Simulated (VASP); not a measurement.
**CsCl: single point with PBEsol**

The system is CsCl.

```
CELL_PARAMETERS angstrom
-1.10975 3.05181 3.05181
3.05181 -1.10975 3.05181
3.05181 3.05181 -1.10975
ATOMIC_POSITIONS crystal
Cs 0.00000 0.00000 0.00000
Cl 0.50000 0.50000 0.50000
```

This cell differs from its parent crystal: ratio of the length along [111] to the lengths across it x 0.6, volume and fractional coordinates fixed.

* Program: VASP 6.6.1
* Task: single point
* Functional: PBEsol
* Potentials or basis: VASP PAW PBE potentials, release 64 (Cs_sv, Cl)
* Cutoff: 500 eV
* k mesh: 6 × 6 × 6
* Occupations: gaussian, width 0.05 eV
* Spin: no spin polarisation

| Property | Result |
| --- | --- |
| Pressure | -2.0 GPa |
| Band gap on the k mesh | 4.27 eV, direct |

Stress tensor (GPa, compression positive):
```
-2.04  0.26  0.26
 0.26 -2.04  0.26
 0.26  0.26 -2.04
```

Levels at points of the mesh, in eV from the valence-band top:
```csv
k point,band 5,band 6,band 7,band 8,band 9,band 10,band 11,band 12
"(0.00, 0.00, 0.00)",-6.27,-0.07,-0.07,0.00,4.27,5.48,5.48,8.66
"(0.50, 0.00, 0.00)",-6.21,-0.86,-0.30,-0.08,6.35,6.36,7.38,8.63
"(0.50, 0.50, 0.00)",-6.20,-0.41,-0.34,-0.03,5.40,5.89,7.73,7.74
"(0.50, 0.50, 0.50)",-6.53,-0.75,-0.75,-0.73,6.93,8.07,8.07,8.37
```

Wall time 39 s on 1 thread of AMD EPYC 7R13, with other jobs on the host, peak memory 0.16 GiB.

Caveat: the PAW data sets were made with another functional, which shifts forces and pressure a little; spin-orbit coupling is left out, which moves the levels of the heavy elements.
